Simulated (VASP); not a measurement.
# TiO2 (P4_2/mnm) in VASP: single point with PBE+U

Aim: the single point of TiO2 with PBE+U.

Program: VASP 6.6.1. These are calculated values, not measurements. Logs are shortened: lines on timing, memory, paths and dates and some standing lists are left out, and cuts for length are marked.

### 1 The cell of the first run

The structure is tetragonal, space group P4_2/mnm (No. 136). The conventional cell has a = 5.012 Å, b = 5.012 Å, c = 3.247 Å, α = 90.00°, β = 90.00°, γ = 90.00°. Ti (site symmetry mmm) has 6 O at 2.13 to 2.17 Å within 2.8 Å. O (site symmetry m2m) has 3 Ti at 2.13 to 2.17 Å and 1 O at 2.75 Å within 2.8 Å.

### 2 Single point, PBE+U (strain +0.080 along x and y, +0.080 along z)

File INCAR:

```
SYSTEM = TiO2
PREC = Accurate
ENCUT = 520
EDIFF = 1E-7
ISMEAR = 0
SIGMA = 0.05
LREAL = .FALSE.
LASPH = .TRUE.
NELM = 150
ALGO = Normal
ISIF = 2
LWAVE = .FALSE.
LCHARG = .TRUE.
LMAXMIX = 4
LDAU = .TRUE.
LDAUTYPE = 2
LDAUL = 2 -1
LDAUU = 4 0
LDAUJ = 0 0
LDAUPRINT = 1
GGA = PE
LELF = .TRUE.
LVHAR = .TRUE.
NBANDS = 33
```

File KPOINTS:

```
regular mesh
0
G
  6 6 10
  0 0 0
```

File POSCAR:

```
TiO2
1.0
    5.0116130050      0.0000000000      0.0000000000
    0.0000000000      5.0116130050      0.0000000000
    0.0000000000      0.0000000000      3.2468943654
Ti O
2 4
Direct
    0.0000000000      0.0000000000      0.0000000000
    0.5000000000      0.5000000000      0.5000000000
    0.3056475955      0.3056475955      0.0000000000
    0.1943524045      0.8056475955      0.5000000000
    0.6943524045      0.6943524045      0.0000000000
    0.8056475955      0.1943524045      0.5000000000
```

Potentials or basis: VASP PAW PBE potentials, release 64 (Ti_sv, O).

On the command line:

```
cat potpaw_PBE.64/Ti_sv/POTCAR potpaw_PBE.64/O/POTCAR > POTCAR
mpirun -np 1 vasp_std > vasp.out
```

OUTCAR:

```text
SYSTEM = TiO2
   PREC = Accurate
   ENCUT = 520
   EDIFF = 1E-7
   ISMEAR = 0
   LREAL = .FALSE.
   LASPH = .TRUE.
   NELM = 150
   ISIF = 2
   GGA = PE

 ion  position               nearest neighbor table
   1  0.000  0.000  0.000-   4 2.13   6 2.13   4 2.13   6 2.13   5 2.17   3 2.17
   2  0.500  0.500  0.500-   3 2.13   5 2.13   3 2.13   5 2.13   4 2.17   6 2.17
   3  0.306  0.306  0.000-   2 2.13   2 2.13   1 2.17
   4  0.194  0.806  0.500-   1 2.13   1 2.13   2 2.17
   5  0.694  0.694  0.000-   2 2.13   2 2.13   1 2.17
   6  0.806  0.194  0.500-   1 2.13   1 2.13   2 2.17

  LATTYP: Found a simple tetragonal cell.
 ALAT       =     5.0116130050
 C/A-ratio  =     0.6478741200

  Lattice vectors:

 A1 = (   5.0116130050,   0.0000000000,   0.0000000000)
 A2 = (   0.0000000000,   5.0116130050,   0.0000000000)
 A3 = (   0.0000000000,   0.0000000000,   3.2468943654)

Analysis of symmetry for initial positions (statically):
=====================================================================
 Subroutine PRICEL returns:
 Original cell was already a primitive cell.

 Routine SETGRP: Setting up the symmetry group for a
 simple tetragonal supercell.

 Subroutine GETGRP returns: Found 16 space group operations
 (whereof  8 operations were pure point group operations)
 out of a pool of 16 trial point group operations.

The static configuration has the point symmetry D_2h.
 The point group associated with its full space group is D_4h.

Analysis of symmetry for dynamics (positions and initial velocities):
=====================================================================
 Subroutine PRICEL returns:
 Original cell was already a primitive cell.

 Routine SETGRP: Setting up the symmetry group for a
 simple tetragonal supercell.

 Subroutine GETGRP returns: Found 16 space group operations
 (whereof  8 operations were pure point group operations)
 out of a pool of 16 trial point group operations.

The dynamic configuration has the point symmetry D_2h.
 The point group associated with its full space group is D_4h.

 Subroutine INISYM returns: Found 16 space group operations
 (whereof  8 operations are pure point group operations),
 and found     1 'primitive' translations

----------------------------------------------------------------------------------------

                                     Primitive cell

  volume of cell :      81.5499

  direct lattice vectors                    reciprocal lattice vectors
     5.011613005  0.000000000  0.000000000     0.199536556  0.000000000  0.000000000
     0.000000000  5.011613005  0.000000000     0.000000000  0.199536556  0.000000000
     0.000000000  0.000000000  3.246894365     0.000000000  0.000000000  0.307986614

  length of vectors
     5.011613005  5.011613005  3.246894365     0.199536556  0.199536556  0.307986614

  position of ions in fractional coordinates (direct lattice)
     0.000000000  0.000000000  0.000000000
     0.500000000  0.500000000  0.500000000
     0.305647595  0.305647595  0.000000000
     0.194352405  0.805647595  0.500000000
     0.694352405  0.694352405  0.000000000
     0.805647595  0.194352405  0.500000000

  ion indices of the primitive-cell ions
   primitive index   ion index
                 1           1
                 2           2
                 3           3
                 4           4
                 5           5
                 6           6
[... 105 lines left out ...]
   LEPSILON=     F    determine dielectric tensor
   LRPA    =     F    only Hartree local field effects (RPA)
 non-spin polarized calculation
 Gauss-broadening in eV      SIGMA  =   0.05
  energy-cutoff  :      520.00
  volume of cell :       81.55
 maximum number of plane-waves:      2222
 NGX is ok and might be reduce to    40

atom =   1  type =  1  l = 2

 onsite density matrix

spin component  1

  0.1631  0.0000 -0.0669  0.0000 -0.0000
  0.0000  0.1623  0.0000 -0.0738  0.0000
 -0.0669  0.0000  0.1028  0.0000 -0.0000
  0.0000 -0.0738  0.0000  0.1623  0.0000
 -0.0000  0.0000 -0.0000  0.0000  0.0946

spin component  2

  0.1631  0.0000 -0.0669  0.0000 -0.0000
  0.0000  0.1623  0.0000 -0.0738  0.0000
 -0.0669  0.0000  0.1028  0.0000 -0.0000
  0.0000 -0.0738  0.0000  0.1623  0.0000
 -0.0000  0.0000 -0.0000  0.0000  0.0946

 occupancies and eigenvectors

  o =  0.0596  v = -0.5426  0.0000 -0.8400  0.0000 -0.0000  0.0000  0.0000  0.0000  0.0000  0.0000      0.0000  0.0000  0.0000  0.0000  0.0000  0.0000  0.0000  0.0000  0.0000  0.0000
  o =  0.0596  v =  0.0000  0.0000  0.0000  0.0000  0.0000 -0.5426  0.0000 -0.8400  0.0000 -0.0000      0.0000  0.0000  0.0000  0.0000  0.0000  0.0000  0.0000  0.0000  0.0000  0.0000
  o =  0.0885  v =  0.0000  0.7071  0.0000  0.7071 -0.0000  0.0000  0.0000  0.0000  0.0000  0.0000      0.0000  0.0000  0.0000  0.0000  0.0000  0.0000  0.0000  0.0000  0.0000  0.0000
  o =  0.0885  v =  0.0000  0.0000  0.0000  0.0000  0.0000  0.0000  0.7071  0.0000  0.7071 -0.0000      0.0000  0.0000  0.0000  0.0000  0.0000  0.0000  0.0000  0.0000  0.0000  0.0000
  o =  0.0946  v =  0.0000  0.0000 -0.0000  0.0000  1.0000  0.0000  0.0000  0.0000  0.0000  0.0000      0.0000  0.0000  0.0000  0.0000  0.0000  0.0000  0.0000  0.0000  0.0000  0.0000
  o =  0.0946  v =  0.0000  0.0000  0.0000  0.0000  0.0000  0.0000  0.0000 -0.0000  0.0000  1.0000      0.0000  0.0000  0.0000  0.0000  0.0000  0.0000  0.0000  0.0000  0.0000  0.0000
  o =  0.2063  v = -0.8400  0.0000  0.5426  0.0000  0.0000  0.0000  0.0000  0.0000  0.0000  0.0000      0.0000  0.0000  0.0000  0.0000  0.0000  0.0000  0.0000  0.0000  0.0000  0.0000
  o =  0.2063  v =  0.0000  0.0000  0.0000  0.0000  0.0000 -0.8400  0.0000  0.5426  0.0000  0.0000      0.0000  0.0000  0.0000  0.0000  0.0000  0.0000  0.0000  0.0000  0.0000  0.0000
  o =  0.2361  v =  0.0000  0.0000  0.0000  0.0000  0.0000  0.0000  0.7071 -0.0000 -0.7071  0.0000      0.0000  0.0000  0.0000  0.0000  0.0000  0.0000  0.0000  0.0000  0.0000  0.0000
  o =  0.2361  v =  0.0000  0.7071 -0.0000 -0.7071  0.0000  0.0000  0.0000  0.0000  0.0000  0.0000      0.0000  0.0000  0.0000  0.0000  0.0000  0.0000  0.0000  0.0000  0.0000  0.0000

atom =   2  type =  1  l = 2

 onsite density matrix

spin component  1

  0.1631  0.0000  0.0669  0.0000  0.0000
  0.0000  0.1623  0.0000  0.0738  0.0000
  0.0669  0.0000  0.1028  0.0000  0.0000
  0.0000  0.0738  0.0000  0.1623  0.0000
  0.0000  0.0000  0.0000  0.0000  0.0946

spin component  2

  0.1631  0.0000  0.0669  0.0000  0.0000
  0.0000  0.1623  0.0000  0.0738  0.0000
  0.0669  0.0000  0.1028  0.0000  0.0000
  0.0000  0.0738  0.0000  0.1623  0.0000
  0.0000  0.0000  0.0000  0.0000  0.0946

 occupancies and eigenvectors

  o =  0.0596  v = -0.5426  0.0000  0.8400  0.0000  0.0000  0.0000  0.0000  0.0000  0.0000  0.0000      0.0000  0.0000  0.0000  0.0000  0.0000  0.0000  0.0000  0.0000  0.0000  0.0000
  o =  0.0596  v =  0.0000  0.0000  0.0000  0.0000  0.0000 -0.5426  0.0000  0.8400  0.0000  0.0000      0.0000  0.0000  0.0000  0.0000  0.0000  0.0000  0.0000  0.0000  0.0000  0.0000
  o =  0.0885  v =  0.0000 -0.7071  0.0000  0.7071 -0.0000  0.0000  0.0000  0.0000  0.0000  0.0000      0.0000  0.0000  0.0000  0.0000  0.0000  0.0000  0.0000  0.0000  0.0000  0.0000
  o =  0.0885  v =  0.0000  0.0000  0.0000  0.0000  0.0000  0.0000 -0.7071  0.0000  0.7071 -0.0000      0.0000  0.0000  0.0000  0.0000  0.0000  0.0000  0.0000  0.0000  0.0000  0.0000
  o =  0.0946  v =  0.0000 -0.0000 -0.0000  0.0000  1.0000  0.0000  0.0000  0.0000  0.0000  0.0000      0.0000  0.0000  0.0000  0.0000  0.0000  0.0000  0.0000  0.0000  0.0000  0.0000
  o =  0.0946  v =  0.0000  0.0000  0.0000  0.0000  0.0000  0.0000 -0.0000 -0.0000  0.0000  1.0000      0.0000  0.0000  0.0000  0.0000  0.0000  0.0000  0.0000  0.0000  0.0000  0.0000
  o =  0.2063  v = -0.8400  0.0000 -0.5426  0.0000 -0.0000  0.0000  0.0000  0.0000  0.0000  0.0000      0.0000  0.0000  0.0000  0.0000  0.0000  0.0000  0.0000  0.0000  0.0000  0.0000
  o =  0.2063  v =  0.0000  0.0000  0.0000  0.0000  0.0000 -0.8400  0.0000 -0.5426  0.0000 -0.0000      0.0000  0.0000  0.0000  0.0000  0.0000  0.0000  0.0000  0.0000  0.0000  0.0000
  o =  0.2361  v =  0.0000  0.0000  0.0000  0.0000  0.0000  0.0000 -0.7071 -0.0000 -0.7071  0.0000      0.0000  0.0000  0.0000  0.0000  0.0000  0.0000  0.0000  0.0000  0.0000  0.0000
  o =  0.2361  v =  0.0000 -0.7071 -0.0000 -0.7071  0.0000  0.0000  0.0000  0.0000  0.0000  0.0000      0.0000  0.0000  0.0000  0.0000  0.0000  0.0000  0.0000  0.0000  0.0000  0.0000

 number of electron      48.0000000 magnetization

 Free energy of the ion-electron system (eV)
  ---------------------------------------------------
  ext. energy  EPLUGINS =         0.00000000
  ---------------------------------------------------
  free energy    TOTEN  =       -46.72285397 eV

  energy without entropy =      -46.72285397  energy(sigma->0) =      -46.72285397

 E-fermi :   2.9854     XC(G=0): -10.0736

 val. band max:        2.7038590815   @ k =   0.0000   0.0000   0.0000
 cond. band min:       4.3843206998   @ k =   0.5000   0.5000   0.0000
 fundamental gap:      1.6804616182
 Fermi energy:         2.9854471186

 k-point     1 :       0.0000    0.0000    0.0000
  band No.  band energies     occupation
      1     -56.3066      2.00000
      2     -56.3032      2.00000
      3     -32.4025      2.00000
      4     -32.4025      2.00000
      5     -32.3483      2.00000
      6     -32.3483      2.00000
[... 853 lines left out ...]
     32       6.1376      0.00000
     33       7.0891      0.00000

 [... further k-points ...]

------------------------ aborting loop because EDIFF is reached ----------------------------------------

  FORCE on cell =-STRESS in cart. coord.  units (eV):
  Direction    XX          YY          ZZ          XY          YZ          ZX
  --------------------------------------------------------------------------------------
  -------------------------------------------------------------------------------------
  Total      -13.7021199    -13.7021199    -18.0610147      0.0000000      0.0000000      0.0000000
  in kB     -269.2000469   -269.2000469   -354.8375021      0.0000000      0.0000000      0.0000000
  external PRESSURE =    -297.7458653 kB  Pullay stress =       0.0000000 kB

 VOLUME and BASIS-vectors are now :
 -----------------------------------------------------------------------------
  energy-cutoff  :      520.00
  volume of cell :       81.55
      direct lattice vectors                 reciprocal lattice vectors
     5.011613005  0.000000000  0.000000000     0.199536556  0.000000000  0.000000000
     0.000000000  5.011613005  0.000000000     0.000000000  0.199536556  0.000000000
     0.000000000  0.000000000  3.246894365     0.000000000  0.000000000  0.307986614

 POSITION                                       TOTAL-FORCE (eV/Angst)
 -----------------------------------------------------------------------------------
      0.00000      0.00000      0.00000        -0.000000      0.000000     -0.000000
      2.50581      2.50581      1.62345        -0.000000      0.000000     -0.000000
      1.53179      1.53179      0.00000         0.493072      0.493072      0.000000
      0.97402      4.03759      1.62345        -0.493072      0.493072      0.000000
      3.47983      3.47983      0.00000        -0.493072     -0.493072     -0.000000
      4.03759      0.97402      1.62345         0.493072     -0.493072     -0.000000
 -----------------------------------------------------------------------------------
    total drift:                                0.000000     -0.000000     -0.000000

  FREE ENERGIE OF THE ION-ELECTRON SYSTEM (eV)
  ---------------------------------------------------
  free  energy   TOTEN  =       -46.7228539660 eV

  energy  without entropy=      -46.7228539660  energy(sigma->0) =      -46.72285397
```

Wall time 4.5 min (1 thread of Intel Xeon 8481C, shared host); peak memory 0.26 GiB.

Results:

| Quantity | Value |
| --- | --- |
| Free energy | -46.7229 eV |
| Pressure | -29.8 GPa |
| Largest force | 0.697 eV/Å |
| Band gap on the k mesh | 1.68 eV (least direct gap 1.72 eV) |

Forces on the atoms (eV/Å):
```
Ti   0.000  0.000  0.000
Ti   0.000  0.000  0.000
O    0.493  0.493  0.000
O   -0.493  0.493  0.000
O   -0.493 -0.493  0.000
O    0.493 -0.493  0.000
```

Levels at points of the mesh, in eV from the valence-band top:
```csv
k point,band 20,band 21,band 22,band 23,band 24,band 25,band 26,band 27,band 28,band 29
"(0.00, 0.00, 0.00)",-1.88,-0.83,-0.44,-0.44,0.00,1.72,1.85,2.02,2.06,2.06
"(0.50, 0.00, 0.00)",-2.29,-1.50,-1.50,-0.56,-0.56,2.10,2.10,2.39,2.39,2.75
"(0.50, 0.50, 0.00)",-1.46,-1.34,-1.34,-1.03,-1.03,1.68,1.68,2.07,2.07,2.90
"(0.00, 0.00, 0.50)",-2.42,-1.56,-1.56,-1.22,-1.22,2.35,2.35,2.54,2.54,2.85
"(0.50, 0.00, 0.50)",-2.18,-1.54,-1.54,-0.75,-0.75,1.73,1.73,2.55,2.55,2.86
"(0.50, 0.50, 0.50)",-2.39,-0.87,-0.87,-0.67,-0.67,2.15,2.15,2.59,2.59,2.59
```

Eigenvalues of the final occupation matrices:
```csv
site,spin,trace,eigenvalues
site 1 d,1,0.69,0.06 0.09 0.09 0.21 0.24
site 1 d,2,0.69,0.06 0.09 0.09 0.21 0.24
site 2 d,1,0.69,0.06 0.09 0.09 0.21 0.24
site 2 d,2,0.69,0.06 0.09 0.09 0.21 0.24
```

Caveat: the cell differs from its parent crystal (strain +0.080 along x and y, +0.080 along z); the stress differs along the axes, from -35 to -27 GPa. A k mesh can miss the band edges.
